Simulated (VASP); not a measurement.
# RbBr: electric field gradients with PBEsol

Crystal: RbBr.

```
Rb Br
1.0
    -0.03427    3.41036    3.41036
     3.41036   -0.03427    3.41036
     3.41036    3.41036   -0.03427
Rb Br
1 1
Direct
  0.00000 0.00000 0.00000
  0.50000 0.50000 0.50000
```

This cell differs from its parent crystal: equal xy, yz and zx shear strains of -1 %.

- Program: VASP 6.6.1
- Task: electric field gradients
- Functional: PBEsol
- Potentials or basis: VASP PAW PBE potentials, release 64 (Rb_sv, Br)
- Cutoff: 520 eV
- k mesh: 7 × 7 × 7
- Occupations: fermi-dirac, width 0.03 eV
- Spin: no spin polarisation
- Dipole correction: no
- Further INCAR settings: ALGO = Normal; EDIFF = 1e-08; NBANDS = 15

```json
{
 "Pressure": "0.0 GPa",
 "Band gap on the k mesh": "4.19 eV",
 "Largest electric field gradient by atom": "Rb +1.8; Br -2.4 V/Å²"
}
```

Levels at points of the mesh, in eV from the valence-band top:
```
           k point  band 5  band 6  band 7  band 8  band 9  band 10  band 11  band 12
(0.00, 0.00, 0.00)   -8.46   -0.02   -0.02    0.00    4.19     7.14     7.14     7.27
```

Electric field gradients, principal values (V/Å²):
```csv
atom,least,middle,greatest (by size)
1 Rb,-0.916,-0.916,1.832
2 Br,1.208,1.208,-2.416
```

It took 66 s on 1 thread of Intel(R) Xeon(R) Platinum 8259CL CPU @ 2.50GHz (Skylake/Cascade Lake), on a shared host, peak memory 0.22 GiB.

Caveat: the cell differs from its parent crystal (equal xy, yz and zx shear strains of -1 %); without QUAD_EFG the Cq values of the log hold for a quadrupole moment of 1 mb, not for the nuclei; the PAW data sets were made with another functional, which shifts forces and pressure a little. A k mesh can miss the band edges.
